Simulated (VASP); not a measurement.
# Si (a cell with a defect) in VASP: single point with PBE

Aim: the single point of Si (a cell with a defect) with PBE.

All numbers are computed with VASP 6.6.1; they aren't measurements. Logs are shortened: lines on timing, memory, paths and dates and some standing lists are left out, and cuts for length are marked.

**1. The cell of the first run**

The cell holds a defect, 17 atoms: a = 7.679 Å, b = 7.679 Å, c = 7.679 Å, α = 60.00°, β = 60.00°, γ = 60.00°.

**2. Single point, PBE**

The input, INCAR:

```
SYSTEM = Si
  PREC = Accurate
  ENCUT = 400
  EDIFF = 1E-6
  ISMEAR = 0
  SIGMA = 0.05
  LREAL = .FALSE.
  LASPH = .TRUE.
  NELM = 120
  ALGO = Normal
  ISIF = 2
  LWAVE = .FALSE.
  LCHARG = .FALSE.
  GGA = PE
  NBANDS = 48
  GGA_COMPAT = .FALSE.
```

The input, KPOINTS:

```
Automatic mesh
0
G
  2 2 2
  0 0 0
```

The input, POSCAR:

```
Si
1.0
    0.0000000000      5.4300000000      5.4300000000
    5.4300000000      0.0000000000      5.4300000000
    5.4300000000      5.4300000000      0.0000000000
Si
17
Direct
    0.0569996317     -0.0188609576     -0.0187937385
    0.1347290976      0.1268215470      0.1268508287
   -0.0096631676      0.0135627993      0.4981375691
    0.1342399632      0.1270624309      0.6121055249
   -0.0093837937      0.4981596685      0.0133703499
    0.1347046961      0.6119645488      0.1269050645
   -0.0104585635      0.4985471455      0.4984456722
    0.0663958564      0.6447045120      0.6444910681
    0.5065057090      0.0088959484      0.0095974217
    0.6790403315      0.1070112339      0.1068117864
    0.5060416206      0.0097865562      0.4744217311
    0.6184754144      0.1511558932      0.6144840700
    0.5065641805      0.4748835175      0.0096244015
    0.6187519337      0.6143587477      0.1515672192
    0.4446311234      0.5184802947      0.5187366483
    0.6175302947      0.6161534991      0.6158787293
    0.5639379374      0.8125495396      0.8122705341
```

Potentials or basis: VASP PAW PBE potentials, release 64 (Si).

Run with:

```bash
$ cat potpaw_PBE.64/Si/POTCAR > POTCAR
$ mpirun -np 1 vasp_std > vasp.out
```

OUTCAR:

```text
SYSTEM = Si
   PREC = Accurate
   ENCUT = 400
   EDIFF = 1E-6
   ISMEAR = 0
   LREAL = .FALSE.
   LASPH = .TRUE.
   NELM = 120
   ISIF = 2
   GGA = PE

 ion  position               nearest neighbor table
   1  0.057  0.981  0.981-   2 2.33   4 2.33   6 2.33  10 2.37
   2  0.135  0.127  0.127-   3 2.33   5 2.33   9 2.33   1 2.33
   3  0.990  0.014  0.498-   2 2.33   4 2.33  12 2.33   8 2.33
   4  0.134  0.127  0.612-   3 2.33  11 2.33   7 2.33   1 2.33
   5  0.991  0.498  0.013-   2 2.33   6 2.33  14 2.33   8 2.33
   6  0.135  0.612  0.127-   5 2.33  13 2.33   7 2.33   1 2.33
   7  0.990  0.499  0.498-   4 2.33   6 2.33  16 2.33   8 2.33
   8  0.066  0.645  0.644-   3 2.33   5 2.33   7 2.33  15 2.37
   9  0.507  0.009  0.010-  10 2.33   2 2.33  17 2.39  14 2.48  12 2.48
  10  0.679  0.107  0.107-  11 2.33  13 2.33   9 2.33   1 2.37
  11  0.506  0.010  0.474-  10 2.33   4 2.33  17 2.40  16 2.47  12 2.47
  12  0.618  0.151  0.614-  15 2.33   3 2.33  17 2.40  11 2.47   9 2.48
  13  0.507  0.475  0.010-  10 2.33   6 2.33  17 2.40  14 2.47  16 2.47
  14  0.619  0.614  0.152-  15 2.33   5 2.33  17 2.40  13 2.47   9 2.48
  15  0.445  0.518  0.519-  14 2.33  12 2.33  16 2.33   8 2.37
  16  0.618  0.616  0.616-  15 2.33   7 2.33  17 2.40  11 2.47  13 2.47
  17  0.564  0.813  0.812-   9 2.39  12 2.40  16 2.40  13 2.40  14 2.40  11 2.40

  LATTYP: Found a face centered cubic cell.
 ALAT       =    10.8600000000

  Lattice vectors:

 A1 = (   0.0000000000,   5.4300000000,   5.4300000000)
 A2 = (   5.4300000000,   0.0000000000,   5.4300000000)
 A3 = (   5.4300000000,   5.4300000000,   0.0000000000)

Analysis of symmetry for initial positions (statically):
=====================================================================
 Subroutine PRICEL returns:
 Original cell was already a primitive cell.

 Routine SETGRP: Setting up the symmetry group for a
 face centered cubic supercell.

 Subroutine GETGRP returns: Found  1 space group operations
 (whereof  1 operations were pure point group operations)
 out of a pool of 48 trial point group operations.

The static configuration has the point symmetry C_1 .

Analysis of symmetry for dynamics (positions and initial velocities):
=====================================================================
 Subroutine PRICEL returns:
 Original cell was already a primitive cell.

 Routine SETGRP: Setting up the symmetry group for a
 face centered cubic supercell.

 Subroutine GETGRP returns: Found  1 space group operations
 (whereof  1 operations were pure point group operations)
[... 121 lines left out ...]
   ISIF   =      2    stress and relaxation
   ISYM   =      2    0-nonsym 1-usesym 2-fastsym
   POTIM  = 0.5000    time-step for ionic-motion
   TEBEG  =    0.0;   TEEND  =   0.0 temperature during run
   PSTRESS=    0.0 pullay stress
   NELECT =      68.0000    total number of electrons
   NUPDOWN=      -1.0000    fix difference up-down
   EMIN   =  10.00;   EMAX   =-10.00  energy-range for DOS
   EFERMI =   0.00;   METHOD = LEGACY
   ISMEAR =     0;   SIGMA  =   0.05  broadening in eV -4-tet -1-fermi 0-gaus
   EFERMI_NEDOS =   21; number of points for ismear=-14 and -15
   IALGO  =     38    algorithm
   IMIX   =      4    mixing-type and parameters
     AMIX     =   0.40;   BMIX     =  1.00
     AMIX_MAG =   1.60;   BMIX_MAG =  1.00
  volume/ion in A,a.u.               =      18.84       127.11
  Fermi-wavevector in a.u.,A,eV,Ry     =   0.976715  1.845724 12.979587  0.953973
  Thomas-Fermi vector in A             =   2.107356
   LORBIT       =      0    0 simple, 1 ext, 2 COOP (PROOUT), +10 PAW based schemes
   GGA     = PE    functional components
   LHFCALC =     F    Hartree Fock is set to
   AEXX    =    0.0000 exact exchange contribution
   IVDW    =     0    specifies the selected vdW correction
   LEPSILON=     F    determine dielectric tensor
   LRPA    =     F    only Hartree local field effects (RPA)
 non-spin polarized calculation
 Gauss-broadening in eV      SIGMA  =   0.05
  energy-cutoff  :      400.00
  volume of cell :      320.21
 maximum number of plane-waves:      5817
   NGX = 25   NGY = 25   NGZ = 25

 number of electron      68.0000000 magnetization

 Free energy of the ion-electron system (eV)
  ---------------------------------------------------
  ext. energy  EPLUGINS =         0.00000000
  ---------------------------------------------------
  free energy    TOTEN  =       -87.67422987 eV

  energy without entropy =      -87.66632121  energy(sigma->0) =      -87.67027554

 E-fermi :   6.7082     XC(G=0):  -9.6923

 val. band max:        6.6964380068   @ k =   0.5000   0.0000   0.0000
 cond. band min:       6.7319425353   @ k =   0.0000   0.0000   0.0000
 fundamental gap:      0.0355045285
 Fermi energy:         6.7081844994

 k-point     1 :       0.0000    0.0000    0.0000
  band No.  band energies     occupation
      1      -6.2141      2.00000
      2      -3.8822      2.00000
      3      -3.6313      2.00000
      4      -3.6290      2.00000
      5      -3.3827      2.00000
      6      -2.5273      2.00000
[... 381 lines left out ...]
     45      10.4163      0.00000
     46      10.4207      0.00000
 [bands above 46 left out]

------------------------ aborting loop because EDIFF is reached ----------------------------------------

  FORCE on cell =-STRESS in cart. coord.  units (eV):
  Direction    XX          YY          ZZ          XY          YZ          ZX
  --------------------------------------------------------------------------------------
  -------------------------------------------------------------------------------------
  Total        9.4221628      9.3334198      9.3771733      0.8754466     -0.8616123      0.8854680
  in kB       47.1445727     46.7005397     46.9194636      4.3803698     -4.3111487      4.4305127
  external PRESSURE =      46.9215253 kB  Pullay stress =       0.0000000 kB

 VOLUME and BASIS-vectors are now :
 -----------------------------------------------------------------------------
  energy-cutoff  :      400.00
  volume of cell :      320.21
      direct lattice vectors                 reciprocal lattice vectors
     0.000000000  5.430000000  5.430000000    -0.092081031  0.092081031  0.092081031
     5.430000000  0.000000000  5.430000000     0.092081031 -0.092081031  0.092081031
     5.430000000  5.430000000  0.000000000     0.092081031  0.092081031 -0.092081031

 POSITION                                       TOTAL-FORCE (eV/Angst)
 -----------------------------------------------------------------------------------
     10.65554      5.63746      5.63709        -0.005758     -0.004571     -0.007226
      1.37744      1.42038      1.42022         0.003910      0.005601      0.008727
      2.77853      8.08242      5.45118         0.012587     -0.008025      0.006398
      4.01368      4.05266      1.41887         0.000406     -0.008256      0.008712
      2.77761      5.45165      8.08405         0.012649      0.008003     -0.006005
      4.01206      1.42054      4.05441         0.002019      0.006138     -0.012318
[... 9 lines left out ...]
      6.68994      6.69741      6.69890        -0.017033      0.004734      0.007866
      8.82277      7.47281      7.47433        -0.012697     -0.001959     -0.006974
 -----------------------------------------------------------------------------------
    total drift:                               -0.000068     -0.000025      0.000016

  FREE ENERGIE OF THE ION-ELECTRON SYSTEM (eV)
  ---------------------------------------------------
  free  energy   TOTEN  =       -87.6742298729 eV

  energy  without entropy=      -87.6663212141  energy(sigma->0) =      -87.67027554
```

It used 100 s of CPU time on 1 thread of Intel Xeon 8481C, on a shared host.

Results:

```yaml
Free_energy: -87.6742 eV
Pressure: 4.7 GPa
Largest_force: 0.028 eV/Å
Band_gap_on_the_k_mesh: 0.04 eV
```

Forces on the atoms (eV/Å):
```
Si  -0.006 -0.005 -0.007
Si   0.004  0.006  0.009
Si   0.013 -0.008  0.006
Si   0.000 -0.008  0.009
Si   0.013  0.008 -0.006
Si   0.002  0.006 -0.012
Si  -0.018 -0.006 -0.002
Si  -0.005 -0.001 -0.007
Si   0.001  0.003  0.011
Si   0.003 -0.006 -0.003
Si   0.012  0.014 -0.001
Si   0.005  0.014 -0.011
Si   0.007  0.001 -0.004
Si  -0.004 -0.020  0.019
Si   0.003  0.000 -0.002
Si  -0.017  0.005  0.008
Si  -0.013 -0.002 -0.007
```

Levels at points of the mesh, in eV from the valence-band top:
```tsv
k point	band 30	band 31	band 32	band 33	band 34	band 35	band 36	band 37	band 38	band 39
(0.00, 0.00, 0.00)	-1.41	-1.29	-0.62	-0.62	-0.44	0.04	0.05	0.35	0.35	0.89
(0.50, 0.00, 0.00)	-1.35	-1.33	-1.20	-1.20	0.00	0.49	0.51	1.29	1.30	1.31
(0.00, 0.50, 0.00)	-1.37	-1.33	-1.29	-0.78	-0.26	0.34	0.70	1.01	1.19	1.41
(0.00, 0.00, 0.50)	-1.37	-1.33	-1.29	-0.78	-0.26	0.35	0.70	1.01	1.19	1.41
(0.50, 0.50, 0.50)	-1.38	-1.32	-1.29	-0.78	-0.27	0.34	0.70	1.02	1.19	1.41
(0.50, 0.50, 0.00)	-1.82	-1.80	-1.65	-0.35	-0.21	0.57	1.51	1.56	1.70	2.07
(0.00, 0.50, 0.50)	-1.82	-1.80	-1.65	-0.35	-0.20	0.57	1.51	1.56	1.70	2.07
(0.50, 0.00, 0.50)	-1.82	-1.80	-1.65	-0.34	-0.21	0.58	1.51	1.56	1.70	2.07
```

Caveat: the k points lie up to 0.50 Å⁻¹ apart.
